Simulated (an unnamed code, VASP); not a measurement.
## CsW3 in VASP and in the unnamed code

```
Cs W
1.0
     0.00000    3.83055    3.83055
     3.83055    0.00000    3.83055
     3.83055    3.83055    0.00000
Cs W
1 3
Direct
  0.50000 0.50000 0.50000
  0.25000 0.25000 0.25000
  0.75000 0.75000 0.75000
  0.00000 0.00000 0.00000
```

Alike in both runs: task relaxation of cell and atoms; functional PBE; k mesh 4 × 4 × 4; occupations gaussian, width 0.1 eV; no spin polarisation.

```csv
,VASP,unnamed code
version,VASP 6.6.1,unnamed code
potentials or method,"VASP PAW PBE potentials, release 64 (Cs_sv, W_sv)","scalar-relativistic, plane waves, PAW"
plane-wave cutoff (eV),600,420
valence electrons in the cell,51,51
```

|  | VASP | unnamed code | unnamed code less VASP |
| --- | --- | --- | --- |
| gap on the k mesh at the Fermi level, each at its own relaxed structure (eV) | none | none | - |
| relaxed volume (Å³/atom) | 19.12 | 18.92 | -0.199 |
| relaxed length of the cell vector where the two differ most in proportion (Å) | 4.764 | 4.748 | -0.0166 |

A gap of «none» marks a metal or a gap that the smearing closes.

Neither program's run includes spin-orbit coupling. Noted on VASP's run: the volume moved by over 15 %.

Cost of the runs:

- unnamed code: 10 s of wall time on 1 thread of an Arm Neoverse V2, started by `dft run input.yaml --threads 1 --pin off --max-ram 2048MiB --backend cpu --events-out ev --progress --plain --runs-dir out`.

Each time is that of a single run on a host shared with other jobs, which can slow it. The unnamed code's time covers its whole relaxation, of 6 steps. The unnamed code was a development build.
